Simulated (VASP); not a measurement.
# Si3N4 (P6_3) in VASP: relaxation of the atoms with PBE

Aim: the relaxation of the atoms of Si3N4 with PBE.

All numbers are computed with VASP 6.6.1; they aren't measurements. Logs are shortened: lines on timing, memory, paths and dates and some standing lists are left out, and cuts for length are marked.

### 1 The cell of the first run

It takes space group P6_3 (No. 173, hexagonal). The conventional cell has a = 7.602 Å, b = 7.602 Å, c = 2.906 Å, α = 90.00°, β = 90.00°, γ = 120.00°. Si (site symmetry 1) has 4 N at 1.73 to 1.75 Å within 2.3 Å. N (site symmetry 1) has 3 Si at 1.73 to 1.75 Å within 2.3 Å. Within 2.3 Å of N (site symmetry 3) lie 3 Si at 1.73 Å.

### 2 Relaxation of the atoms, PBE

Input file INCAR:

```
SYSTEM = Si3N4
ALGO = Normal
EDIFF = 1E-6
EDIFFG = -0.02
ENCUT = 520
GGA = PE
IBRION = 2
ISIF = 2
ISMEAR = -1
KPAR = 4
LASPH = .TRUE.
LCHARG = .FALSE.
LREAL = .FALSE.
LWAVE = .FALSE.
NELM = 100
NSW = 80
PREC = Accurate
SIGMA = 0.02
```

Input file KPOINTS:

```
k-points
0
G
  4 4 10
  0 0 0
```

Input file POSCAR:

```
Si3N4
1.0
    7.6020000000      0.0000000000      0.0000000000
   -3.8010000000      6.5835251196      0.0000000000
    0.0000000000      0.0000000000      2.9060000000
Si N
6 8
Direct
    0.7684700000      0.1745300000      0.2500000000
    0.5939400000      0.7684700000      0.7500000000
    0.8254700000      0.5939400000      0.2500000000
    0.2315300000      0.8254700000      0.7500000000
    0.4060600000      0.2315300000      0.2500000000
    0.1745300000      0.4060600000      0.7500000000
    0.0305400000      0.3302300000      0.2459000000
    0.7003100000      0.0305400000      0.7459000000
    0.6697700000      0.7003100000      0.2459000000
    0.9694600000      0.6697700000      0.7459000000
    0.2996900000      0.9694600000      0.2459000000
    0.3302300000      0.2996900000      0.7459000000
    0.6666666667      0.3333333333      0.2502000000
    0.3333333333      0.6666666667      0.7502000000
```

Potentials or basis: VASP PAW PBE potentials, release 64 (Si, N).

On the command line:

```
$ cat potpaw_PBE.64/Si/POTCAR potpaw_PBE.64/N/POTCAR > POTCAR
$ mpirun -np 4 vasp_std > vasp.out
```

OUTCAR:

```text
SYSTEM = Si3N4
   EDIFF = 1E-6
   EDIFFG = -0.02
   ENCUT = 520
   GGA = PE
   IBRION = 2
   ISIF = 2
   ISMEAR = -1
   LASPH = .TRUE.
   LREAL = .FALSE.
   NELM = 100
   NSW = 80
   PREC = Accurate

 ion  position               nearest neighbor table
   1  0.768  0.175  0.250-   8 1.73  13 1.73   7 1.74   8 1.75   5 3.00   3 3.00   6 3.05   6 3.05
                             2 3.05   2 3.05
   2  0.594  0.768  0.750-   9 1.73  14 1.73   8 1.74   9 1.75   4 3.00   6 3.00   3 3.05   3 3.05
                             1 3.05   1 3.05
   3  0.825  0.594  0.250-  10 1.73  13 1.73   9 1.74  10 1.75   5 3.00   1 3.00   2 3.05   2 3.05
                             4 3.05   4 3.05
   4  0.232  0.825  0.750-  11 1.73  14 1.73  10 1.74  11 1.75   2 3.00   6 3.00   3 3.05   3 3.05
                             5 3.05   5 3.05
   5  0.406  0.232  0.250-  12 1.73  13 1.73  11 1.74  12 1.75   1 3.00   3 3.00   6 3.05   6 3.05
                             4 3.05   4 3.05
   6  0.175  0.406  0.750-   7 1.73  14 1.73  12 1.74   7 1.75   2 3.00   4 3.00   5 3.05   5 3.05
                             1 3.05   1 3.05
   7  0.031  0.330  0.246-   6 1.73   1 1.74   6 1.75
   8  0.700  0.031  0.746-   1 1.73   2 1.74   1 1.75
   9  0.670  0.700  0.246-   2 1.73   3 1.74   2 1.75
  10  0.969  0.670  0.746-   3 1.73   4 1.74   3 1.75
  11  0.300  0.969  0.246-   4 1.73   5 1.74   4 1.75
  12  0.330  0.300  0.746-   5 1.73   6 1.74   5 1.75
  13  0.667  0.333  0.250-   1 1.73   3 1.73   5 1.73
  14  0.333  0.667  0.750-   4 1.73   6 1.73   2 1.73

  LATTYP: Found a hexagonal cell.
 ALAT       =     7.6020000000
 C/A-ratio  =     0.3822678243

  Lattice vectors:

 A1 = (   7.6020000000,   0.0000000000,   0.0000000000)
 A2 = (  -3.8010000000,   6.5835251196,   0.0000000000)
 A3 = (   0.0000000000,   0.0000000000,   2.9060000000)

Analysis of symmetry for initial positions (statically):
=====================================================================
 Subroutine PRICEL returns:
 Original cell was already a primitive cell.

 Routine SETGRP: Setting up the symmetry group for a
 hexagonal supercell.

 Subroutine GETGRP returns: Found  6 space group operations
 (whereof  3 operations were pure point group operations)
 out of a pool of 24 trial point group operations.

The static configuration has the point symmetry C_3 .
 The point group associated with its full space group is C_6 .

Analysis of symmetry for dynamics (positions and initial velocities):
=====================================================================
 Subroutine PRICEL returns:
 Original cell was already a primitive cell.

 Routine SETGRP: Setting up the symmetry group for a
 hexagonal supercell.

 Subroutine GETGRP returns: Found  6 space group operations
 (whereof  3 operations were pure point group operations)
 out of a pool of 24 trial point group operations.

The dynamic configuration has the point symmetry C_3 .
 The point group associated with its full space group is C_6 .

 Subroutine INISYM returns: Found  6 space group operations
 (whereof  3 operations are pure point group operations),
 and found     1 'primitive' translations

----------------------------------------------------------------------------------------

                                     Primitive cell

  volume of cell :     145.4394

  direct lattice vectors                    reciprocal lattice vectors
     7.602000000  0.000000000  0.000000000     0.131544330  0.075947155  0.000000000
    -3.801000000  6.583525120  0.000000000     0.000000000  0.151894309  0.000000000
     0.000000000  0.000000000  2.906000000     0.000000000  0.000000000  0.344115623

  length of vectors
     7.602000000  7.602000000  2.906000000     0.151894309  0.151894309  0.344115623

  position of ions in fractional coordinates (direct lattice)
     0.768470000  0.174530000  0.250000000
     0.593940000  0.768470000  0.750000000
     0.825470000  0.593940000  0.250000000
     0.231530000  0.825470000  0.750000000
     0.406060000  0.231530000  0.250000000
     0.174530000  0.406060000  0.750000000
     0.030540000  0.330230000  0.245900000
     0.700310000  0.030540000  0.745900000
     0.669770000  0.700310000  0.245900000
     0.969460000  0.669770000  0.745900000
     0.299690000  0.969460000  0.245900000
     0.330230000  0.299690000  0.745900000
     0.666666667  0.333333333  0.250200000
     0.333333333  0.666666667  0.750200000

  ion indices of the primitive-cell ions
   primitive index   ion index
                 1           1
                 2           2
                 3           3
                 4           4
                 5           5
                 6           6
                 7           7
                 8           8
                 9           9
                10          10
                11          11
                12          12
                13          13
                14          14

----------------------------------------------------------------------------------------

 KPOINTS: k-points

Automatic generation of k-mesh.
 Grid dimensions read from file:
 generate k-points for:    4    4   10

 Generating k-lattice:

  Cartesian coordinates                     Fractional coordinates (reciprocal lattice)
     0.032886083  0.018986789  0.000000000     0.250000000  0.000000000  0.000000000
     0.000000000  0.037973577  0.000000000     0.000000000  0.250000000  0.000000000
     0.000000000  0.000000000  0.034411562     0.000000000  0.000000000  0.100000000

  Length of vectors
     0.037973577  0.037973577  0.034411562

  Shift w.r.t. Gamma in fractional coordinates (k-lattice)
     0.000000000  0.000000000  0.000000000

 Subroutine IBZKPT returns following result:
 ===========================================

 Found     24 irreducible k-points:

 Following reciprocal coordinates:
            Coordinates               Weight
  0.000000  0.000000  0.000000      1.000000
  0.250000  0.000000  0.000000      6.000000
  0.500000  0.000000  0.000000      3.000000
  0.250000  0.250000  0.000000      6.000000
  0.000000  0.000000  0.100000      2.000000
  0.250000  0.000000  0.100000     12.000000
[... 16 lines left out ...]
  0.500000  0.000000  0.500000      3.000000
  0.250000  0.250000  0.500000      6.000000
   k-points           NKPTS =     24   k-points in BZ     NKDIM =     24   number of bands    NBANDS=     40
   number of dos      NEDOS =    301   number of ions     NIONS =     14
   total plane-waves  NPLWV =  86400
   dimension x,y,z NGX =    60 NGY =   60 NGZ =   24
   dimension x,y,z NGXF=   120 NGYF=  120 NGZF=   48
   ions per type =               6   8
   NGX,Y,Z   is equivalent  to a cutoff of  13.12, 13.12, 13.73 a.u.
   NGXF,Y,Z  is equivalent  to a cutoff of  26.24, 26.24, 27.46 a.u.
 SYSTEM =  Si3N4
   PREC   = accura    normal or accurate (medium, high low for compatibility)
   ISTART =      0    job   : 0-new  1-cont  2-samecut
   ICHARG =      2    charge: 1-file 2-atom 10-const
   ISPIN  =      1    spin polarized calculation?
   LNONCOLLINEAR =      F non collinear calculations
   LSORBIT =      F    spin-orbit coupling
   LASPH  =      T    aspherical Exc in radial PAW
   ENCUT  =  520.0 eV  38.22 Ry    6.18 a.u.  14.13 14.13  5.40*2*pi/ulx,y,z
   NELM   =    100;   NELMIN=  2; NELMDL= -5     # of ELM steps
   EDIFF  = 0.1E-05   stopping-criterion for ELM
   LREAL  =      F    real-space projection
   EDIFFG = -.2E-01   stopping-criterion for IOM
   NSW    =     80    number of steps for IOM
   IBRION =      2    ionic relax: 0-MD 1-quasi-New 2-CG
   NFREE  =      1    steps in history (QN), initial steepest desc. (CG)
   ISIF   =      2    stress and relaxation
   ISYM   =      2    0-nonsym 1-usesym 2-fastsym
   POTIM  = 0.5000    time-step for ionic-motion
   TEBEG  =    0.0;   TEEND  =   0.0 temperature during run
   PSTRESS=    0.0 pullay stress
   NELECT =      64.0000    total number of electrons
   NUPDOWN=      -1.0000    fix difference up-down
   EMIN   =  10.00;   EMAX   =-10.00  energy-range for DOS
   EFERMI =   0.00;   METHOD = LEGACY
   ISMEAR =    -1;   SIGMA  =   0.02  broadening in eV -4-tet -1-fermi 0-gaus
   EFERMI_NEDOS =   21; number of points for ismear=-14 and -15
   IALGO  =     38    algorithm
   IMIX   =      4    mixing-type and parameters
     AMIX     =   0.40;   BMIX     =  1.00
     AMIX_MAG =   1.60;   BMIX_MAG =  1.00
  volume/ion in A,a.u.               =      10.39        70.11
  Fermi-wavevector in a.u.,A,eV,Ry     =   1.245205  2.353096 21.096314  1.550535
  Thomas-Fermi vector in A             =   2.379438
   LORBIT       =      0    0 simple, 1 ext, 2 COOP (PROOUT), +10 PAW based schemes
   GGA     = PE    functional components
   LHFCALC =     F    Hartree Fock is set to
   AEXX    =    0.0000 exact exchange contribution
   IVDW    =     0    specifies the selected vdW correction
   LEPSILON=     F    determine dielectric tensor
   LRPA    =     F    only Hartree local field effects (RPA)
 conjugate gradient relaxation of ions
 non-spin polarized calculation
  energy-cutoff  :      520.00
  volume of cell :      145.44
 maximum number of plane-waves:      3965
 NGX is ok and might be reduce to    60

--------------------------------------- Ionic step        1  -------------------------------------------

 number of electron      63.9999995 magnetization

 Free energy of the ion-electron system (eV)
  ---------------------------------------------------
  ext. energy  EPLUGINS =         0.00000000
  ---------------------------------------------------
  free energy    TOTEN  =      -114.47722202 eV

  energy without entropy =     -114.47722202  energy(sigma->0) =     -114.47722202

------------------------ aborting loop because EDIFF is reached ----------------------------------------

  FORCE on cell =-STRESS in cart. coord.  units (eV):
  Direction    XX          YY          ZZ          XY          YZ          ZX
  --------------------------------------------------------------------------------------
  -------------------------------------------------------------------------------------
  Total        4.9681808      4.9681808      5.0529402     -0.0000000      0.0000000      0.0000000
  in kB       54.7300697     54.7300697     55.6637890     -0.0000005      0.0000000      0.0000000
  external PRESSURE =      55.0413095 kB  Pullay stress =       0.0000000 kB
[... 321 lines left out ...]
  energy  without entropy=     -114.4884907733  energy(sigma->0) =     -114.48849077

--------------------------------------- Ionic step        8  -------------------------------------------

 number of electron      63.9999993 magnetization

 Free energy of the ion-electron system (eV)
  ---------------------------------------------------
  ext. energy  EPLUGINS =         0.00000000
  ---------------------------------------------------
  free energy    TOTEN  =      -114.48870653 eV

  energy without entropy =     -114.48870653  energy(sigma->0) =     -114.48870653

 E-fermi :   7.2549     XC(G=0): -10.8122

 val. band max:        6.7761087144   @ k =   0.0000   0.0000   0.2000
 cond. band min:      11.1035880392   @ k =   0.0000   0.0000   0.0000
 fundamental gap:      4.3274793248
 Fermi energy:         7.2549117397

 k-point     1 :       0.0000    0.0000    0.0000
  band No.  band energies     occupation
      1     -11.4537      2.00000
      2      -9.9915      2.00000
      3      -9.9915      2.00000
      4      -9.3464      2.00000
      5      -9.2162      2.00000
      6      -9.2162      2.00000
[... 1062 lines left out ...]
  FREE ENERGIE OF THE ION-ELECTRON SYSTEM (eV)
  ---------------------------------------------------
  free  energy   TOTEN  =      -114.4887065299 eV

  energy  without entropy=     -114.4887065299  energy(sigma->0) =     -114.48870653

 reached required accuracy - stopping structural energy minimisation
```

Run time: 4.8 min. Hardware: 4 MPI ranks of Oxide Virtual Turin-like, shared host; peak memory 0.32 GiB.

Results:

| Quantity | Value |
| --- | --- |
| Free energy | -114.4887 eV |
| Energy gained by relaxing | 0.8 meV/atom |
| Ionic steps | 8 |
| Pressure after relaxing | 5.4 GPa |
| Largest force after relaxing | 0.018 eV/Å |
| Band gap on the k mesh | 4.33 eV (least direct gap 4.52 eV) |

Forces in eV/Å, atoms in the order of the input:
```
Si  -0.004 -0.006 -0.010
Si   0.003 -0.006 -0.010
Si   0.007  0.000 -0.010
Si   0.004  0.006 -0.010
Si  -0.003  0.006 -0.010
Si  -0.007  0.000 -0.010
N   -0.013  0.008  0.010
N   -0.013 -0.007  0.010
N    0.000 -0.015  0.010
N    0.013 -0.008  0.010
N    0.013  0.007  0.010
N    0.000  0.015  0.010
N    0.000  0.000  0.001
N    0.000  0.000  0.001
```

The path:
| step | energy change (eV) | largest force (eV/Å) | pressure (GPa) |
| --- | --- | --- | --- |
| 1 | 0.0000 | 0.3059 | 5.50 |
| 2 | 0.0112 | 0.4431 | 5.52 |
| 3 | -0.0107 | 0.0369 | 5.47 |
| 4 | -0.0107 | 0.0393 | 5.47 |
| 5 | -0.0110 | 0.0364 | 5.45 |
| 6 | -0.0111 | 0.0452 | 5.45 |
| 7 | -0.0113 | 0.0328 | 5.44 |
| 8 | -0.0115 | 0.0183 | 5.42 |

Final structure:
```cif
data_structure
_symmetry_space_group_name_H-M 'P 1'
_symmetry_Int_Tables_number 1
_cell_length_a 7.6020
_cell_length_b 7.6020
_cell_length_c 2.9060
_cell_angle_alpha 90.000
_cell_angle_beta 90.000
_cell_angle_gamma 120.000
_cell_volume 145.44
loop_
_atom_site_label
_atom_site_type_symbol
_atom_site_fract_x
_atom_site_fract_y
_atom_site_fract_z
_atom_site_occupancy
Si1 Si 0.76799 0.17408 0.24834 1
Si2 Si 0.59391 0.76799 0.74834 1
Si3 Si 0.82592 0.59391 0.24834 1
Si4 Si 0.23201 0.82592 0.74834 1
Si5 Si 0.40609 0.23201 0.24834 1
Si6 Si 0.17408 0.40608 0.74834 1
N1 N 0.02999 0.32965 0.24820 1
N2 N 0.70034 0.02999 0.74820 1
N3 N 0.67035 0.70034 0.24820 1
N4 N 0.97001 0.67035 0.74820 1
N5 N 0.29966 0.97001 0.24820 1
N6 N 0.32965 0.29966 0.74820 1
N7 N 0.66667 0.33333 0.24827 1
N8 N 0.33333 0.66667 0.74827 1
```
